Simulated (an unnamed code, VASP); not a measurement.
**SiGe7: VASP beside the unnamed code**

```
Si Ge
1.0
     4.04370    0.00000    0.00000
     0.00000    4.04370    0.00000
     0.00000    0.00000   11.43854
Si Ge
1 7
Direct
  0.00000 0.00000 0.00000
  0.00000 0.50000 0.87968
  0.50000 0.50000 0.75280
  0.50000 0.00000 0.62647
  0.00000 0.00000 0.50000
  0.50000 0.00000 0.12032
  0.50000 0.50000 0.24720
  0.00000 0.50000 0.37353
```

Alike in both runs: functional PBE; k mesh 10 × 10 × 4; occupations gaussian, width 0.01 eV; no spin polarisation.

The unnamed code relaxed the structure, and its values are those at the end. VASP's run is a single point on that final structure, the one shown.

```csv
,VASP,unnamed code
version,VASP 6.6.1,unnamed code
potentials or method,"VASP PAW PBE potentials, release 64 (Si, Ge_d)","scalar-relativistic, plane waves, PAW"
plane-wave cutoff (eV),520,420
valence electrons in the cell,102,102
```

```csv
,VASP,unnamed code,unnamed code less VASP
gap on the k mesh at the Fermi level (eV),none,none,-
pressure (GPa),0.0,0.0,+0.03
```

A gap of «none» marks a metal or a gap that the smearing closes. With one functional, cell and mesh, what is left measures potentials, basis and numerics.

Run times:

|  | VASP | unnamed code |
| --- | --- | --- |
| wall time | not given | 87 s |
| run on | 1 core | 3 threads |
| processor | Intel Xeon 8259CL | Intel Xeon Platinum 8259CL (Skylake/Cascade Lake) |
| launch command | `mpirun -np 1 vasp_std > vasp.out` | `dft run input.yaml --threads 3 --pin off --max-ram 7680MiB --backend cpu --events-out ev --progress --plain --runs-dir out` |

Each time is that of a single run on a shared host, so it is rough. The unnamed code's time covers its whole relaxation, of 4 steps. The unnamed code was a development build.
